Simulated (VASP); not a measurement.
# SnO2 in VASP: further runs, part 2 of 2

VASP 6.6.1.

**3. Single point, PBE (12.58 Å³/atom, c/a of the conventional cell at fixed volume 0.6921)**

Contents of INCAR:

```
SYSTEM = SnO2
PREC     = Accurate       ! precision mode
ENCUT    = 520            ! plane-wave cutoff, eV
EDIFF    = 1E-6           ! SCF threshold, eV
ISMEAR   = 0              ! smearing method
SIGMA    = 0.05           ! smearing width, eV
LREAL    = .FALSE.        ! projectors in reciprocal space
LASPH    = .TRUE.         ! aspherical terms in the spheres
NELM     = 80             ! most SCF steps
ALGO     = Normal         ! electronic algorithm
ISIF     = 2              ! what is computed and relaxed
LWAVE    = .FALSE.        ! write WAVECAR
LCHARG   = .FALSE.        ! write CHGCAR
GGA      = PE             ! functional
NBANDS   = 35             ! bands
```

Contents of KPOINTS:

```
regular mesh
0
G
  6 6 8
  0 0 0
```

Contents of POSCAR:

```
SnO2
1.0
    4.7774634334      0.0000000000      0.0000000000
    0.0000000000      4.7774769549      0.0000000000
    0.0000000000      0.0000000000      3.3064824423
Sn O
2 4
Direct
    0.5000000000      0.5000000000      0.5000000000
    0.0000000000      0.0000000000      0.0000000000
    0.3065724418      0.3066303342      0.0000000000
    0.8065724418      0.1933696658      0.5000000000
    0.1934275582      0.8066303342      0.5000000000
    0.6934275582      0.6933696658      0.0000000000
```

Potentials or basis: VASP PAW PBE potentials, release 64 (Sn_d, O).

Launch:

```bash
> cat potpaw_PBE.64/Sn_d/POTCAR potpaw_PBE.64/O/POTCAR > POTCAR
> mpirun -np 1 vasp_std > vasp.out
```

OUTCAR:

```text
SYSTEM = SnO2
   PREC = Accurate
   ENCUT = 520
   EDIFF = 1E-6
   ISMEAR = 0
   LREAL = .FALSE.
   LASPH = .TRUE.
   NELM = 80
   ISIF = 2
   GGA = PE

 ion  position               nearest neighbor table
   1  0.500  0.500  0.500-   4 2.07   5 2.07   3 2.11   6 2.11   3 2.11   6 2.11
   2  0.000  0.000  0.000-   3 2.07   6 2.07   5 2.11   4 2.11   4 2.11   5 2.11
   3  0.307  0.307  0.000-   2 2.07   1 2.11   1 2.11
   4  0.807  0.193  0.500-   1 2.07   2 2.11   2 2.11
   5  0.193  0.807  0.500-   1 2.07   2 2.11   2 2.11
   6  0.693  0.693  0.000-   2 2.07   1 2.11   1 2.11

  LATTYP: Found a simple tetragonal cell.
 ALAT       =     4.7774634334
 C/A-ratio  =     0.6921000000

  Lattice vectors:

 A1 = (   4.7774634334,   0.0000000000,   0.0000000000)
 A2 = (   0.0000000000,   4.7774769549,   0.0000000000)
 A3 = (   0.0000000000,   0.0000000000,   3.3064824423)

Analysis of symmetry for initial positions (statically):
=====================================================================
 Subroutine PRICEL returns:
 Original cell was already a primitive cell.

 Routine SETGRP: Setting up the symmetry group for a
 simple tetragonal supercell.

 Subroutine GETGRP returns: Found  8 space group operations
 (whereof  4 operations were pure point group operations)
 out of a pool of 16 trial point group operations.

The static configuration has the point symmetry C_2h.
 The point group associated with its full space group is D_2h.

Analysis of symmetry for dynamics (positions and initial velocities):
=====================================================================
 Subroutine PRICEL returns:
 Original cell was already a primitive cell.

 Routine SETGRP: Setting up the symmetry group for a
 simple tetragonal supercell.
[... 131 lines left out ...]
   IALGO  =     38    algorithm
   IMIX   =      4    mixing-type and parameters
     AMIX     =   0.40;   BMIX     =  1.00
     AMIX_MAG =   1.60;   BMIX_MAG =  1.00
  volume/ion in A,a.u.               =      12.58        84.88
  Fermi-wavevector in a.u.,A,eV,Ry     =   1.445956  2.732461 28.446926  2.090790
  Thomas-Fermi vector in A             =   2.564080
   LORBIT       =      0    0 simple, 1 ext, 2 COOP (PROOUT), +10 PAW based schemes
   GGA     = PE    functional components
   LHFCALC =     F    Hartree Fock is set to
   AEXX    =    0.0000 exact exchange contribution
   IVDW    =     0    specifies the selected vdW correction
   LEPSILON=     F    determine dielectric tensor
   LRPA    =     F    only Hartree local field effects (RPA)
 non-spin polarized calculation
 Gauss-broadening in eV      SIGMA  =   0.05
  energy-cutoff  :      520.00
  volume of cell :       75.47
 maximum number of plane-waves:      2064
   NGX = 17   NGY = 17   NGZ = 13

 number of electron      52.0000003 magnetization

 Free energy of the ion-electron system (eV)
  ---------------------------------------------------
  ext. energy  EPLUGINS =         0.00000000
  ---------------------------------------------------
  free energy    TOTEN  =       -37.28382630 eV

  energy without entropy =      -37.28382630  energy(sigma->0) =      -37.28382630

 E-fermi :   5.7910     XC(G=0): -10.9907

 val. band max:        5.5377606565   @ k =   0.0000   0.0000   0.0000
 cond. band min:       6.0969010024   @ k =   0.0000   0.0000   0.0000
 fundamental gap:      0.5591403459
 Fermi energy:         5.7909709965

 k-point     1 :       0.0000    0.0000    0.0000
  band No.  band energies     occupation
      1     -15.4796      2.00000
      2     -14.7766      2.00000
      3     -14.6479      2.00000
      4     -14.6199      2.00000
      5     -14.6198      2.00000
      6     -14.5897      2.00000
[... 901 lines left out ...]
     34      17.4834      0.00000
     35      17.8039      0.00000

 [... further k-points ...]

------------------------ aborting loop because EDIFF is reached ----------------------------------------

  FORCE on cell =-STRESS in cart. coord.  units (eV):
  Direction    XX          YY          ZZ          XY          YZ          ZX
  --------------------------------------------------------------------------------------
  -------------------------------------------------------------------------------------
  Total        0.7025830      0.7033935     -1.9966655     -0.0000000      0.0000000      0.0000000
  in kB       14.9157814     14.9329878    -42.3890528     -0.0000000      0.0000000      0.0000000
  external PRESSURE =      -4.1800945 kB  Pullay stress =       0.0000000 kB

 VOLUME and BASIS-vectors are now :
 -----------------------------------------------------------------------------
  energy-cutoff  :      520.00
  volume of cell :       75.47
      direct lattice vectors                 reciprocal lattice vectors
     4.777463433  0.000000000  0.000000000     0.209316097  0.000000000  0.000000000
     0.000000000  4.777476955  0.000000000     0.000000000  0.209315505  0.000000000
     0.000000000  0.000000000  3.306482442     0.000000000  0.000000000  0.302436204

 POSITION                                       TOTAL-FORCE (eV/Angst)
 -----------------------------------------------------------------------------------
      2.38873      2.38874      1.65324        -0.000000      0.000000      0.000000
      0.00000      0.00000      0.00000        -0.000000      0.000000      0.000000
      1.46464      1.46492      0.00000         0.034891      0.034704     -0.000000
      3.85337      0.92382      1.65324         0.034891     -0.034704     -0.000000
      0.92409      3.85366      1.65324        -0.034891      0.034704      0.000000
      3.31282      3.31256      0.00000        -0.034891     -0.034704      0.000000
 -----------------------------------------------------------------------------------
    total drift:                                0.000000      0.000000      0.000000

  FREE ENERGIE OF THE ION-ELECTRON SYSTEM (eV)
  ---------------------------------------------------
  free  energy   TOTEN  =       -37.2838262999 eV

  energy  without entropy=      -37.2838262999  energy(sigma->0) =      -37.28382630
```

OSZICAR:

```text
N       E                     dE             d eps       ncg     rms          rms(c)
DAV:   1     0.639965227314E+03    0.63997E+03   -0.25530E+04  6101   0.229E+03
DAV:   2     0.590488773380E+02   -0.58092E+03   -0.54675E+03  5928   0.599E+02
DAV:   3    -0.382483893809E+02   -0.97297E+02   -0.95307E+02  6202   0.208E+02
DAV:   4    -0.433097801704E+02   -0.50614E+01   -0.50209E+01  6992   0.509E+01
DAV:   5    -0.434431863688E+02   -0.13341E+00   -0.13320E+00  7021   0.873E+00    0.156E+01
DAV:   6    -0.372163121381E+02    0.62269E+01   -0.17683E+01  8890   0.645E+01    0.600E+00
DAV:   7    -0.373165437024E+02   -0.10023E+00   -0.20091E+00  6286   0.787E+00    0.317E+00
DAV:   8    -0.372914002789E+02    0.25143E-01   -0.19392E-01  8477   0.389E+00    0.739E-01
DAV:   9    -0.372829345666E+02    0.84657E-02   -0.36252E-02  9076   0.282E+00    0.129E-01
DAV:  10    -0.372837483452E+02   -0.81378E-03   -0.42929E-03  7088   0.587E-01    0.463E-02
DAV:  11    -0.372838281121E+02   -0.79767E-04   -0.21273E-04  8747   0.129E-01    0.204E-02
DAV:  12    -0.372838293820E+02   -0.12699E-05   -0.15569E-05  8291   0.283E-02    0.138E-02
DAV:  13    -0.372838260082E+02    0.33738E-05   -0.97758E-06  6864   0.386E-02    0.275E-03
DAV:  14    -0.372838262999E+02   -0.29168E-06   -0.67980E-07  3572   0.615E-03
   1 F= -.37283826E+02 E0= -.37283826E+02  d E =-.712864E-15
```

stdout:

```text
POSCAR found type information on POSCAR SnO
 POSCAR found :  2 types and       6 ions
 scaLAPACK will be used
 LDA part: xc-table for (Slater+PW92), standard interpolation
 POSCAR, INCAR and KPOINTS ok, starting setup
 FFT: planning ... GRIDC
 FFT: planning ... GRID_SOFT
 FFT: planning ... GRID
 WAVECAR not read
 entering main loop
```

Run time: 1.7 min. Hardware: 1 thread of AMD EPYC 9R45 (Zen 5), shared host; peak memory 0.26 GiB.

Results:

```
Free energy            : -37.2838 eV
Pressure               : -0.4 GPa
Largest force          : 0.049 eV/Å
Band gap on the k mesh : 0.56 eV
```

Forces on the atoms (eV/Å):
```
Sn   0.000  0.000  0.000
Sn   0.000  0.000  0.000
O    0.035  0.035  0.000
O    0.035 -0.035  0.000
O   -0.035  0.035  0.000
O   -0.035 -0.035  0.000
```

Levels at points of the mesh, in eV from the valence-band top:
| k point | band 24 | band 25 | band 26 | band 27 | band 28 | band 29 |
| --- | --- | --- | --- | --- | --- | --- |
| (0.00, 0.00, 0.00) | -0.70 | -0.70 | 0.00 | 0.56 | 5.43 | 5.86 |
| (0.50, 0.00, 0.00) | -1.25 | -0.58 | -0.58 | 3.85 | 3.85 | 6.59 |
| (0.00, 0.50, 0.00) | -1.25 | -0.58 | -0.58 | 3.85 | 3.85 | 6.59 |
| (0.50, 0.50, 0.00) | -1.40 | -0.79 | -0.79 | 4.17 | 4.17 | 7.01 |
| (0.00, 0.00, 0.50) | -1.53 | -1.17 | -1.17 | 5.54 | 5.54 | 9.43 |
| (0.50, 0.00, 0.50) | -0.99 | -0.69 | -0.69 | 5.83 | 5.83 | 7.75 |
| (0.00, 0.50, 0.50) | -0.99 | -0.68 | -0.68 | 5.83 | 5.83 | 7.75 |
| (0.50, 0.50, 0.50) | -0.88 | -0.73 | -0.73 | 4.35 | 4.35 | 8.64 |

Caveat: the cell differs from its parent crystal (c/a of the conventional cell at fixed volume 0.6921); the stress differs along the axes, from -4 to 1 GPa; semilocal functionals underestimate gaps, and a narrow one can read as zero; spin-orbit coupling is left out, which moves the levels of the heavy elements.
